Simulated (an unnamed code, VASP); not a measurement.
## One calculation of Al2GaN3, two programs

Contents of INCAR:

```
ALGO = Normal ; EDIFF = 1E-6
EDIFFG = -0.04 ; ENCUT = 600
GGA = PE ; IBRION = 2
ISIF = 3 ; ISMEAR = 0
LASPH = True ; LCHARG = False
LREAL = False ; LWAVE = False
NELM = 100 ; NSW = 90
PREC = Accurate ; SIGMA = 0.1
```

Contents of KPOINTS:

```
k-points
0
Gamma
  8 8 8
```

Contents of POSCAR:

```
Al2GaN3
1.0
   -1.6812184300      1.6812184300      7.1328057100
    1.6812184300     -1.6812184300      7.1328057100
    1.6812184300      1.6812184300     -7.1328057100
Al Ga N
2 1 3
Direct
    0.8333333300      0.8333333300      0.0000000000
    0.1666666700      0.1666666700      0.0000000000
    0.5000000000      0.5000000000      0.0000000000
    0.6666666700      0.6666666700      0.0000000000
    0.3333333300      0.3333333300      0.0000000000
    0.0000000000      0.0000000000      0.0000000000
```

Input for the unnamed code:

```yaml
crystal:
  lattice:
    - [-1.68121843, 1.68121843, 7.13280571]
    - [1.68121843, -1.68121843, 7.13280571]
    - [1.68121843, 1.68121843, -7.13280571]
  atoms:
    - { symbol: Al, position: [0.83333333, 0.83333333, 0.0] }
    - { symbol: Al, position: [0.16666667, 0.16666667, 0.0] }
    - { symbol: Ga, position: [0.5, 0.5, 0.0] }
    - { symbol: "N", position: [0.66666667, 0.66666667, 0.0] }
    - { symbol: "N", position: [0.33333333, 0.33333333, 0.0] }
    - { symbol: "N", position: [0.0, 0.0, 0.0] }
basis:
  ecutwfc: 420
kpoints:
  mp_grid: { grid: [8, 8, 8] }
hamiltonian:
  xc: pbe
scf:
  occupations: { method: gaussian, width: 0.1 }
  lower_state_search: "off"
output:
  forces: true
  stress: true
  eigenvalues: true
relax:
  adjacent_minimum: "off"
  f_tol: 0.04
  max_steps: 70
  cell: { stress_tol: 0.4 }
```

Alike in both runs: task relaxation of cell and atoms; functional PBE; k mesh 8 × 8 × 8; occupations gaussian, width 0.1 eV; no spin polarisation.

```csv
,VASP,unnamed code
version,VASP 6.6.1,unnamed code
potentials or method,"VASP PAW PBE potentials, release 64 (Al, Ga_d, N), cutoff 600 eV","scalar-relativistic, plane waves, PAW"
valence electrons in the cell,34,34
```

The unnamed code gave:

- gap on the k mesh at the Fermi level, each at its own relaxed structure (eV): 2.55
- relaxed volume (Å³/atom): 8.88
- relaxed cell length with the largest relative difference (Å): 6.553

Problem. Which values does VASP return?

Solution. gap on the k mesh at the Fermi level, each at its own relaxed structure (eV): 2.53; relaxed volume (Å³/atom): 8.88; relaxed cell length with the largest relative difference (Å): 6.553.

Noted on VASP's run: the volume moved by over 15 %.

How long it took:

|  | unnamed code | VASP |
| --- | --- | --- |
| wall time | 28 s | not given |
| run on | 1 thread | 1 core |
| processor | Intel Xeon 6975P-C (Granite Rapids) | Intel Xeon 6975P-C (Granite Rapids) |
| launch command | `dft run input.yaml --threads 1 --pin off --max-ram 2560MiB --backend cpu --events-out ev --progress --plain --runs-dir out` | `mpirun -np 1 vasp_std > vasp.out` |

Each time is that of a single run on a host shared with other jobs, which can slow it. The unnamed code's time covers its whole relaxation, of 9 steps. The unnamed code was a development build. These times show the scale of the cost.
